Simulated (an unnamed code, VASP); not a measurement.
## LuAuC6: VASP beside the unnamed code

```
Lu C Au
1.0
     4.38668    0.00000    0.00000
     0.00000    4.38668    0.00000
     0.00000    0.00000    4.38668
Lu C Au
1 6 1
Direct
  0.00000 0.00000 0.00000
  0.50000 0.00000 0.00000
  0.00000 0.50000 0.00000
  0.00000 0.00000 0.50000
  0.00000 0.50000 0.50000
  0.50000 0.00000 0.50000
  0.50000 0.50000 0.00000
  0.50000 0.50000 0.50000
```

Alike in both runs: functional PBE; k mesh 8 × 8 × 8; occupations gaussian, width 0.1 eV; no spin polarisation.

The unnamed code relaxed the structure, and its values are those at the end. VASP's run is a single point on that final structure, the one shown.

```csv
,VASP,unnamed code
version,VASP 6.6.1,unnamed code
potentials or method,"VASP PAW PBE potentials, release 64 (Lu, C, Au)","scalar-relativistic, plane waves, PAW"
plane-wave cutoff (eV),520,420
valence electrons in the cell,60,68
```

|  | VASP | unnamed code | unnamed code less VASP |
| --- | --- | --- | --- |
| gap on the k mesh at the Fermi level (eV) | none | none | - |
| pressure (GPa) | 0.5 | 0.0 | -0.51 |

A gap of «none» marks a metal or a gap that the smearing closes. VASP's potentials hold 60 valence electrons a cell and the unnamed code's 68, so a difference there can come from the potentials and not from the codes.

Spin-orbit coupling is off throughout.

Run times:

- unnamed code: 32 s of wall time on 1 thread of an Arm Neoverse V1, started by `dft run input.yaml --threads 1 --pin off --max-ram 2048MiB --backend cpu --events-out ev --progress --plain --runs-dir out`.

Each time is that of a single run on a shared host, so it is rough. The unnamed code's time covers its whole relaxation, of 3 steps. The unnamed code was a development build. These times show the scale of the cost.
